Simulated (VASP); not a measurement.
Write the native input for VASP 6.6.1 that does the following.

```yaml
Task: single point
Functional: r2SCAN
Potentials_or_basis: VASP PAW PBE potentials, release 64 (S)
Cutoff: 550 eV
k_mesh: 16 × 16 × 16
Occupations: fermi-dirac, width 0.03 eV
Spin: no spin polarisation
Dipole_correction: no
Further_INCAR_settings: ALGO = Normal; EDIFF = 1e-06; NBANDS = 9
```

The system is S.

```
S
1.0
     0.00000    2.02020    2.02020
     2.02020    0.00000    2.02020
     2.02020    2.02020    0.00000
S
1
Direct
  0.00000 0.00000 0.00000
```

This isn't the form of S at room conditions, which is orthorhombic, of S8 rings.

These files were run (other wordings do the same):

POSCAR

```
S
1.0
    0.0000000000      2.0201978120      2.0201978120
    2.0201978120      0.0000000000      2.0201978120
    2.0201978120      2.0201978120      0.0000000000
S
1
Direct
    0.0000000000      0.0000000000      0.0000000000
```

INCAR.step1

```
SYSTEM = S
PREC = Accurate
ENCUT = 550
ISMEAR = -1
SIGMA = 0.03
LREAL = .FALSE.
LASPH = .TRUE.
NELM = 120
NBANDS = 9
GGA = PE
ALGO = Normal
EDIFF = 1E-5
LWAVE = .TRUE.
LCHARG = .FALSE.
GGA_COMPAT = .FALSE.
```

INCAR.step2

```
SYSTEM = S
PREC = Accurate
ENCUT = 550
EDIFF = 1E-6
ISMEAR = -1
SIGMA = 0.03
LREAL = .FALSE.
LASPH = .TRUE.
NELM = 120
ALGO = Normal
ISIF = 2
LWAVE = .FALSE.
LCHARG = .FALSE.
METAGGA = R2SCAN
LMIXTAU = .TRUE.
NBANDS = 9
ISTART = 1
GGA_COMPAT = .FALSE.
```

KPOINTS

```
Automatic mesh
0
G
  16 16 16
  0 0 0
```

Potentials or basis: VASP PAW PBE potentials, release 64 (S).

Run with:

```console
$ cat potpaw_PBE.64/S/POTCAR > POTCAR
$ cp INCAR.step1 INCAR
$ mpirun -np 1 vasp_std > vasp.out
$ cp INCAR.step2 INCAR
$ mpirun -np 1 vasp_std > vasp.out
```

Results of the run:

| Quantity | Value |
| --- | --- |
| Pressure | -2.4 GPa |
| Band gap on the k mesh | zero (bands 3 and 4 overlap by 5.56 eV) |

Caveat: the PAW data sets were made with another functional, which shifts forces and pressure a little.

It took 86 s on 1 thread of Intel Xeon 8259CL (shared host), peak memory 0.15 GiB.
